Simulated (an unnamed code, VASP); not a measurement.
**Sn in VASP and in the unnamed code**

```xyz
1
Lattice="-1.8662 1.8662 1.8947 1.8662 -1.8662 1.8947 1.9231 1.9231 -1.8947" Properties=species:S:1:pos:R:3 pbc="T T T"
Sn    0.0000    0.0000    0.0000
```

Change from the starting cell: strain +0.0300 x Voigt [0, 0, 0, 0, 0, 1], atoms carried along.

Alike in both runs: task single point; functional PBEsol; k mesh 18 × 18 × 18; occupations gaussian, width 0.15 eV; no spin polarisation.

|  | VASP | unnamed code |
| --- | --- | --- |
| version | VASP 6.6.1 | unnamed code |
| potentials or method | VASP PAW PBE potentials, release 64 (Sn_d) | scalar-relativistic, plane waves, PAW |
| plane-wave cutoff (eV) | 520 | 420 |
| valence electrons in the cell | 14 | 14 |

```csv
,VASP,unnamed code,unnamed code less VASP
gap on the k mesh at the Fermi level (eV),none,none,-
pressure (GPa),-1.9,-1.9,+0.01
"traceless stress, the component that is largest in VASP (GPa)",-0.34,-0.34,+0.004
```

VASP's potentials were made for PBE, not for PBEsol. A gap of «none» marks a metal or a gap that the smearing closes.

Run times:

|  | VASP | unnamed code |
| --- | --- | --- |
| wall time | not given | 20 s |
| run on | 1 core | 1 thread |
| processor | Intel Xeon Platinum 8259CL (Skylake/Cascade Lake) | Arm Neoverse V1 |
| launch command | `mpirun -np 1 vasp_std > vasp.out` | `dft run input.yaml --threads 1 --pin off --max-ram 2560MiB --backend cpu --events-out ev --progress --plain --runs-dir out` |

Each run was timed once on a shared host, so it is rough. A time includes anything else that the run computed. The unnamed code was a development build. These times show the scale of the cost.
